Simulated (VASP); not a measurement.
ZrIn2Te2, 5 atoms in the cell. It takes space group P-3m1 (No. 164, trigonal). The conventional cell has a = 3.737 Å, b = 3.737 Å, c = 12.366 Å, α = 90.00°, β = 90.00°, γ = 120.00°. Within 3.8 Å of Zr (site symmetry -3m) lie 6 Te at 2.89 Å and 6 Zr at 3.74 Å. In (site symmetry 3m) has 9 In at 3.51 to 3.74 Å and 3 Te at 3.59 Å within 4.6 Å. Within 3.8 Å of Te (site symmetry 3m) lie 3 Zr at 2.89 Å and 3 In at 3.59 Å and 6 Te at 3.74 Å. 

```yaml
Program: VASP 6.6.1
Task: single point
Functional: PBE
Potentials_or_basis: VASP PAW PBE potentials, release 64 (Zr_sv, In_d, Te)
Cutoff: 500 eV
k_mesh: 5 × 5 × 2
Occupations: gaussian, width 0.2 eV
Spin: no spin polarisation
Dipole_correction: no
Further_INCAR_settings: ALGO = Normal; EDIFF = 1e-06; NBANDS = 33
```

Potentials or basis: VASP PAW PBE potentials, release 64 (Zr_sv, In_d, Te).

Command:

```sh
$ cat potpaw_PBE.64/Zr_sv/POTCAR potpaw_PBE.64/In_d/POTCAR potpaw_PBE.64/Te/POTCAR > POTCAR
$ mpirun -np 1 vasp_std > vasp.out
```

Hardware: 1 thread of Intel Xeon 8481C, on a shared host.

**Question.** How long does it take, and how much memory?

**Answer.** Run time: 54 s on 1 thread of Intel Xeon 8481C, with other jobs on the host, peak memory 0.27 GiB. Counts: scf iterations 15, k points 10.
